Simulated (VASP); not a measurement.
# TiAl16O24 (a cell with a defect) in VASP: a series of runs, part 2 of 2

VASP 6.6.1.

### 3 Single point, PBE

Input file INCAR:

```
PREC = Accurate ; ENCUT = 520
EDIFF = 1E-6 ; ISMEAR = -1
SIGMA = 0.01 ; LREAL = Auto
LASPH = T ; NELM = 120
ALGO = Normal ; ISIF = 2
LWAVE = F ; LCHARG = T
GGA = PE ; LELF = T
LVHAR = T ; NBANDS = 128
GGA_COMPAT = F
```

Input file KPOINTS:

```
regular mesh
0
Gamma
  1 1 1
```

Input file POSCAR:

```
TiAl16O24
1.0
    2.4039417600      1.3879164200      4.3742070900
   -4.8078835200      2.7758328500      8.7484141900
    0.0000000000     -5.5516656900      8.7484141900
Al O Ti
16 24 1
Direct
    0.6383410150      0.3102133563      0.3296471007
    0.8318370966      0.4153611324      0.4325512641
    0.1443452223      0.0653294691      0.0753589838
    0.3573324599      0.1602980290      0.1801027659
    0.6465507939      0.3223257132      0.8140723883
    0.8435437956      0.4048544912      0.9227448657
    0.1493670434      0.0722134272      0.5673385883
    0.3432194837      0.1780297337      0.6731103910
    0.6555744989      0.8219170313      0.3268330246
    0.8526873584      0.9243867184      0.4284263751
    0.2354226473      0.6140842174      0.1042985939
    0.4584393085      0.6865267602      0.2175685296
    0.6391367706      0.8421463456      0.8140921610
    0.8537351612      0.9395730936      0.9111573064
    0.1356350880      0.5685849791      0.5882446876
    0.3584030765      0.6787192288      0.6699824153
    0.4515356172      0.0171689999      0.3764462793
    0.9480372923      0.1172007362      0.2728089391
    0.0394189858      0.3432683798      0.2450018970
    0.7578230936      0.1999453239      0.0277561906
    0.2366630176      0.2829430096      0.4622860527
    0.6085003992      0.4277974924      0.1187011639
    0.4339804413      0.0430071626      0.8684836860
    0.9427019177      0.1347329692      0.7616699727
    0.0559215566      0.3674311159      0.7264356369
    0.7439834031      0.2074991210      0.5373560210
    0.2438373444      0.2914572689      0.9655662603
    0.5492123892      0.4753595341      0.6225274987
    0.4136702446      0.5016356713      0.4110056769
    0.8326210534      0.6355439911      0.2834738502
    0.0585335941      0.8668080867      0.2320333356
    0.7373210549      0.7610395227      0.0032259276
    0.2471382246      0.7813517041      0.4674555426
    0.5536901633      0.9727882752      0.1201387283
    0.4701607524      0.5175596493      0.8623459170
    0.9384437909      0.6273466910      0.7851736244
    0.0580469672      0.8774267833      0.7090005663
    0.7531592409      0.7143082382      0.5361751382
    0.2513543737      0.8116230738      0.9339362982
    0.5502795288      0.9826983726      0.6140594227
    0.9979802607      0.5183984249      0.0288989589
```

Potentials or basis: VASP PAW PBE potentials, release 64 (Al, O, Ti_sv).

Started as:

```bash
$ cat potpaw_PBE.64/Al/POTCAR potpaw_PBE.64/O/POTCAR potpaw_PBE.64/Ti_sv/POTCAR > POTCAR
$ mpirun -np 1 vasp_gam > vasp.out
```

OUTCAR:

```text
PREC = Accurate
   ENCUT = 520
   EDIFF = 1E-6
   ISMEAR = -1
   LREAL = Auto
   LASPH = T
   NELM = 120
   ISIF = 2
   GGA = PE

 ion  position               nearest neighbor table
   1  0.638  0.310  0.330-  21 1.81  22 1.85  18 1.88  19 1.90  26 2.03  29 2.04   2 2.67   8 2.74
                            41 2.85   4 2.88  12 3.06  11 3.07  10 3.14   2 3.29   6 3.35
   2  0.832  0.415  0.433-  21 1.83  28 1.87  30 1.89  29 1.91  19 1.96  26 1.98   1 2.67   7 2.76
                            15 2.81  12 2.86  11 3.00   5 3.14   1 3.29   9 3.36
   3  0.144  0.065  0.075-  20 1.83  23 1.85  31 1.87  18 1.94  34 1.98  27 2.17   4 2.68   6 2.74
                            10 2.82  14 2.84  12 3.02   4 3.22   8 3.28
[... 425 lines left out ...]
  in kB      161.6648431    238.1319455    156.7308863    -39.0755135      7.5858585    -29.2996682
  external PRESSURE =     185.5092250 kB  Pullay stress =       0.0000000 kB

 VOLUME and BASIS-vectors are now :
 -----------------------------------------------------------------------------
  energy-cutoff  :      520.00
  volume of cell :      350.27
      direct lattice vectors                 reciprocal lattice vectors
     2.403941760  1.387916420  4.374207090     0.207991728  0.120084080  0.076204287
    -4.807883520  2.775832850  8.748414190    -0.103995864  0.060042040  0.038102144
     0.000000000 -5.551665690  8.748414190    -0.000000000 -0.120084080  0.038102144

 POSITION                                       TOTAL-FORCE (eV/Angst)
 -----------------------------------------------------------------------------------
      0.04306     -0.08303      8.39000        -0.010087     -0.007362     -0.013036
      0.00268     -0.09389     11.05652         0.008660      0.008715      0.007732
      0.03290     -0.03669      1.86220         0.001473      0.004853     -0.013015
      0.08831     -0.05896      4.54101        -0.000592      0.006958      0.012946
      0.00457     -2.72738     12.76983         0.013968     -0.002070     -0.011661
      0.08134     -2.82819     15.30422        -0.002664     -0.002406      0.031642
[... 33 lines left out ...]
     -3.40186      0.08250     16.37614         0.007275      0.015855     -0.009797
     -0.09331      2.66366      9.15336        -0.020703      0.011188      0.015484
 -----------------------------------------------------------------------------------
    total drift:                               -0.010921     -0.006062      0.002833

  FREE ENERGIE OF THE ION-ELECTRON SYSTEM (eV)
  ---------------------------------------------------
  free  energy   TOTEN  =      -296.4307111709 eV

  energy  without entropy=     -296.4307111709  energy(sigma->0) =     -296.43071117
```

OSZICAR:

```text
N       E                     dE             d eps       ncg     rms          rms(c)
DAV:   1     0.230666875969E+04    0.23067E+04   -0.11986E+05   256   0.167E+03
DAV:   2    -0.767522962541E+02   -0.23834E+04   -0.22614E+04   336   0.421E+02
DAV:   3    -0.324538225888E+03   -0.24779E+03   -0.24459E+03   296   0.151E+02
DAV:   4    -0.333256578579E+03   -0.87184E+01   -0.86672E+01   336   0.293E+01
DAV:   5    -0.333528029700E+03   -0.27145E+00   -0.27112E+00   368   0.439E+00    0.392E+01
DAV:   6    -0.298145036134E+03    0.35383E+02   -0.17110E+02   312   0.433E+01    0.189E+01
DAV:   7    -0.299433772147E+03   -0.12887E+01   -0.82445E+01   368   0.298E+01    0.135E+01
DAV:   8    -0.296749292350E+03    0.26845E+01   -0.46155E+00   368   0.972E+00    0.742E+00
DAV:   9    -0.296717526053E+03    0.31766E-01   -0.53220E+00   408   0.775E+00    0.570E+00
DAV:  10    -0.296440506035E+03    0.27702E+00   -0.46310E+00   336   0.536E+00    0.138E+00
DAV:  11    -0.296430196195E+03    0.10310E-01   -0.15870E-01   312   0.124E+00    0.626E-01
DAV:  12    -0.296434475546E+03   -0.42794E-02   -0.15785E-02   344   0.505E-01    0.570E-01
DAV:  13    -0.296430612985E+03    0.38626E-02   -0.25767E-02   376   0.497E-01    0.102E-01
DAV:  14    -0.296430705746E+03   -0.92761E-04   -0.14240E-03   328   0.129E-01    0.675E-02
DAV:  15    -0.296430716708E+03   -0.10962E-04   -0.47871E-04   336   0.714E-02    0.246E-02
DAV:  16    -0.296430710695E+03    0.60131E-05   -0.87419E-05   336   0.340E-02    0.110E-02
DAV:  17    -0.296430711931E+03   -0.12357E-05   -0.20583E-05   320   0.164E-02    0.747E-03
DAV:  18    -0.296430711171E+03    0.76007E-06   -0.33139E-06   216   0.866E-03
   1 F= -.29643071E+03 E0= -.29643071E+03  d E =-.208871E-14
```

stdout:

```text
POSCAR found type information on POSCAR AlO Ti
 POSCAR found :  3 types and      41 ions
 scaLAPACK will be used
 LDA part: xc-table for (Slater+PW92), standard interpolation
 POSCAR, INCAR and KPOINTS ok, starting setup
 FFT: planning ... GRIDC
 FFT: planning ... GRID_SOFT
 FFT: planning ... GRID
 WAVECAR not read
 entering main loop
```

It took 3.5 min on 1 thread of Intel Xeon 8481C, shared host; peak memory 0.53 GiB.

Results:

| Item | Value |
| --- | --- |
| Free energy | -296.4307 eV |
| Pressure | 18.6 GPa |
| Largest force | 0.032 eV/Å |
| Band gap on the k mesh | 0.75 eV |

Forces on the atoms (eV/Å):
```
Al  -0.010 -0.007 -0.013
Al   0.009  0.009  0.008
Al   0.001  0.005 -0.013
Al  -0.001  0.007  0.013
Al   0.014 -0.002 -0.012
Al  -0.003 -0.002  0.032
Al  -0.007  0.007 -0.007
Al  -0.014  0.005  0.010
Al   0.009  0.009 -0.009
Al  -0.007 -0.007  0.008
Al  -0.011 -0.007 -0.017
Al   0.000  0.009  0.001
Al   0.004  0.004 -0.004
Al   0.005 -0.020  0.003
Al  -0.001 -0.005 -0.007
Al  -0.008 -0.010  0.008
O   -0.004 -0.003  0.003
O    0.000  0.001  0.002
O    0.011 -0.024  0.014
O   -0.004 -0.012 -0.012
O    0.005  0.002  0.001
O    0.000 -0.019  0.010
O    0.005 -0.006  0.012
O   -0.010  0.010  0.008
O    0.011  0.015 -0.009
O    0.001 -0.001 -0.002
O    0.011 -0.003 -0.010
O   -0.002  0.001 -0.001
O    0.011 -0.006 -0.018
O   -0.006 -0.004 -0.009
O   -0.005  0.000  0.006
O   -0.017  0.004  0.006
O   -0.004  0.002 -0.005
O    0.007  0.001 -0.003
O    0.004  0.020  0.005
O   -0.001  0.008 -0.007
O    0.015  0.001 -0.009
O   -0.003 -0.002  0.008
O    0.010 -0.007  0.001
O    0.007  0.016 -0.010
Ti  -0.021  0.011  0.015
```

Levels at points of the mesh, in eV from the valence-band top:
```
           k point  band 99  band 100  band 101  band 102  band 103  band 104  band 105  band 106
(0.00, 0.00, 0.00)    -4.43     -4.04     -0.23      0.00      0.75      1.06      2.12      2.53
```

Caveat: the k points lie up to 1.22 Å⁻¹ apart, too coarse for converged energies, forces and pressures.

### 4 Single point, PBE

Input file INCAR:

```
SYSTEM = TiAl16O24
  ALGO = Normal
  EDIFF = 1E-6
  ENCUT = 520
  GGA = PE
  GGA_COMPAT = .FALSE.
  ISIF = 2
  ISMEAR = -1
  LASPH = .TRUE.
  LCHARG = .TRUE.
  LELF = .TRUE.
  LREAL = Auto
  LVHAR = .TRUE.
  LWAVE = .FALSE.
  NBANDS = 128
  NELECT = 202.0
  NELM = 120
  PREC = Accurate
  SIGMA = 0.01
```

Input file KPOINTS:

```
k-points
0
G
  1 1 1
  0 0 0
```

Input file POSCAR:

```
TiAl16O24
1.0
    2.4039417600      1.3879164200      4.3742070900
   -4.8078835200      2.7758328500      8.7484141900
    0.0000000000     -5.5516656900      8.7484141900
Al O Ti
16 24 1
Direct
    0.6122239146      0.3178651538      0.3365568577
    0.8357586470      0.4257730255      0.4255495615
    0.1357755011      0.0490850904      0.0810508195
    0.2816779060      0.1132174435      0.2351606099
    0.6876874588      0.3443986513      0.7946411135
    0.9276420681      0.4293081347      0.9075017414
    0.1396152331      0.0760070180      0.5789986702
    0.3538209764      0.1741776849      0.6838201892
    0.6644455111      0.8022732447      0.3292992346
    0.8286046539      0.9151056409      0.4385297026
    0.1190974756      0.6430763937      0.0343844409
    0.3586876499      0.6665159850      0.1815978305
    0.6504551674      0.8312548179      0.8205306465
    0.8273375471      0.9606666343      0.9146750996
    0.1561837586      0.5789266000      0.5656002455
    0.3467002199      0.6866545587      0.6697770393
    0.4276855862      0.0023112542      0.3995945770
    0.8952305535      0.1178443925      0.2787692212
    0.0027474516      0.3331182436      0.2634661160
    0.8410724394      0.2344185660     -0.0050312818
    0.2320722793      0.2831306620      0.4605839873
    0.5805566777      0.4668514601      0.1171500233
    0.4465564807      0.0306822683      0.8785011909
    0.9463398696      0.1420352488      0.7687006012
    0.0846210987      0.3810585646      0.7085820929
    0.7357601287      0.2105409781      0.5466961263
    0.2905264557      0.3088337463      0.9648611058
    0.5605225135      0.4867533641      0.6102632196
    0.4427017385      0.5203943037      0.3767704563
    0.9562458440      0.6223054915      0.2630811032
    0.0424385254      0.8607368972      0.2300244561
    0.7251502480      0.7219515508      0.0290469160
    0.2474088373      0.7854683709      0.4587755885
    0.5380014740      0.9690280954      0.1274610431
    0.4748257092      0.5403761011      0.8597538825
    0.9550765466      0.6384026114      0.7656293802
    0.0497702987      0.8752903189      0.7324453348
    0.7545616955      0.7119882077      0.5322762550
    0.2271528573      0.8127766040      0.9588232568
    0.5487082919      0.9782158319      0.6242027316
    1.3722185606      0.3607072622      0.0959805164
```

Potentials or basis: VASP PAW PBE potentials, release 64 (Al, O, Ti_sv).

Started as:

```bash
$ cat potpaw_PBE.64/Al/POTCAR potpaw_PBE.64/O/POTCAR potpaw_PBE.64/Ti_sv/POTCAR > POTCAR
$ mpirun -np 1 vasp_gam > vasp.out
```

OUTCAR:

```text
SYSTEM = TiAl16O24
   EDIFF = 1E-6
   ENCUT = 520
   GGA = PE
   ISIF = 2
   ISMEAR = -1
   LASPH = .TRUE.
   LREAL = Auto
   NELECT = 202.0
   NELM = 120
   PREC = Accurate

 ion  position               nearest neighbor table
   1  0.612  0.318  0.337-  21 1.75  19 1.78  22 1.93  18 1.94  29 1.96  26 2.10   2 2.70   8 2.76
                             4 2.76  12 2.78  41 3.10   2 3.18  10 3.28
   2  0.836  0.426  0.426-  21 1.82  28 1.83  29 1.92  30 1.93  19 1.93  26 2.05   1 2.70  15 2.73
                             7 2.82  41 3.09   9 3.10   5 3.11   1 3.18  11 3.20
   3  0.136  0.049  0.081-  20 1.75  31 1.79  23 1.81  34 1.99  18 2.00   4 2.59  27 2.65  14 2.77
                            10 2.85   6 3.04  12 3.10   8 3.19
   4  0.282  0.113  0.235-  17 1.74  18 1.76  34 1.79  19 1.97  41 2.29  27 2.33   9 2.57   3 2.59
                             1 2.76  10 3.02   7 3.03
   5  0.688  0.344  0.795-  24 1.82  28 1.84  27 1.86  25 1.89  35 1.99  20 2.10  41 2.63   8 2.68
                            16 2.76   6 2.79   6 3.10   2 3.11  14 3.16  15 3.32
   6  0.928  0.429  0.908-  27 1.79  36 1.83  20 1.89  22 1.95  25 1.99  35 2.16  41 2.64  15 2.72
                             5 2.79   3 3.04   5 3.10  13 3.26  11 3.27  16 3.30
   7  0.140  0.076  0.579-  26 1.84  17 1.85  37 1.89  21 1.96  24 1.96  40 1.97  14 2.68   8 2.71
[... 299 lines left out ...]
      5     -12.9188      2.00000
      6     -12.0149      2.00000
[... 105 lines left out ...]
    112      15.5223      0.00000
    113      15.6187      0.00000
 [bands above 113 left out]

------------------------ aborting loop because EDIFF is reached ----------------------------------------

  FORCE on cell =-STRESS in cart. coord.  units (eV):
  Direction    XX          YY          ZZ          XY          YZ          ZX
  --------------------------------------------------------------------------------------
  -------------------------------------------------------------------------------------
  Total       12.0157279     30.5741217      5.5485765     -5.2091265     10.8789673     -1.3018530
  in kB       54.9620383    139.8513725     25.3801580    -23.8274545     49.7622964     -5.9549029
  external PRESSURE =      73.3978563 kB  Pullay stress =       0.0000000 kB

 VOLUME and BASIS-vectors are now :
 -----------------------------------------------------------------------------
  energy-cutoff  :      520.00
  volume of cell :      350.27
      direct lattice vectors                 reciprocal lattice vectors
     2.403941760  1.387916420  4.374207090     0.207991728  0.120084080  0.076204287
    -4.807883520  2.775832850  8.748414190    -0.103995864  0.060042040  0.038102144
     0.000000000 -5.551665690  8.748414190    -0.000000000 -0.120084080  0.038102144

 POSITION                                       TOTAL-FORCE (eV/Angst)
 -----------------------------------------------------------------------------------
     -0.05651     -0.13640      8.40315        -0.003366      0.015600      0.015229
     -0.03795     -0.02067     11.10350        -0.010964      0.012040      0.025017
      0.09040     -0.12527      1.73239         0.022115      0.007581     -0.010630
      0.13280     -0.60031      4.27987         0.003297      0.063904     -0.005638
     -0.00267     -2.50114     12.97288         0.020547     -0.016544     -0.019277
      0.16593     -2.55897     15.75267        -0.024975      0.006074     -0.007435
[... 33 lines left out ...]
     -3.38409      0.01156     16.41879         0.003848      0.006799     -0.000319
     -0.83945      0.98502      5.62345         0.075326     -0.054642      0.081685
 -----------------------------------------------------------------------------------
    total drift:                               -0.007533     -0.020718     -0.013084

  FREE ENERGIE OF THE ION-ELECTRON SYSTEM (eV)
  ---------------------------------------------------
  free  energy   TOTEN  =      -315.8597755132 eV

  energy  without entropy=     -315.8597755132  energy(sigma->0) =     -315.85977551
```

stdout:

```text
POSCAR found type information on POSCAR AlO Ti
 POSCAR found :  3 types and      41 ions
 scaLAPACK will be used
 LDA part: xc-table for (Slater+PW92), standard interpolation
 POSCAR, INCAR and KPOINTS ok, starting setup
 FFT: planning ... GRIDC
 FFT: planning ... GRID_SOFT
 FFT: planning ... GRID
 WAVECAR not read
 entering main loop
 the old and the new charge density differ
 old charge density:   204.00000 new  202.00000
    0.409E+01
```

It took 5.1 min on 1 thread of Intel Xeon 8481C, shared host; peak memory 0.53 GiB.

Results:

* Free energy: -315.8598 eV
* Largest force: 0.124 eV/Å

Forces on the atoms (eV/Å):
```
Al  -0.003  0.016  0.015
Al  -0.011  0.012  0.025
Al   0.022  0.008 -0.011
Al   0.003  0.064 -0.006
Al   0.021 -0.017 -0.019
Al  -0.025  0.006 -0.007
Al  -0.003  0.013 -0.015
Al  -0.007  0.004 -0.008
Al  -0.020  0.000  0.000
Al  -0.005  0.011  0.011
Al   0.014 -0.038 -0.053
Al  -0.006 -0.002 -0.004
Al  -0.015 -0.007 -0.021
Al   0.009 -0.006 -0.014
Al  -0.003 -0.009 -0.022
Al   0.007  0.001  0.015
O    0.001 -0.003 -0.001
O   -0.022 -0.012  0.001
O   -0.064  0.023  0.049
O   -0.002  0.004 -0.033
O    0.010  0.006 -0.017
O    0.014  0.009  0.024
O   -0.004  0.004 -0.007
O   -0.011 -0.001  0.001
O   -0.012 -0.003 -0.001
O    0.008  0.022  0.010
O    0.018 -0.023 -0.011
O   -0.003 -0.019  0.009
O   -0.015 -0.007  0.007
O    0.003  0.004 -0.003
O   -0.003 -0.002  0.005
O    0.003  0.017  0.025
O   -0.003  0.000 -0.004
O    0.024  0.011 -0.002
O   -0.019 -0.018 -0.001
O   -0.002 -0.006 -0.001
O    0.007  0.003 -0.005
O    0.004 -0.012  0.004
O    0.011 -0.005 -0.017
O    0.004  0.007  0.000
Ti   0.075 -0.055  0.082
```

Caveat: the k points lie up to 1.22 Å⁻¹ apart, too coarse for converged energies, forces and pressures; the cell carries a net charge on a neutralising background, which shifts energy and pressure; the cell is charged against a uniform background, so pressure and absolute levels hang on convention.
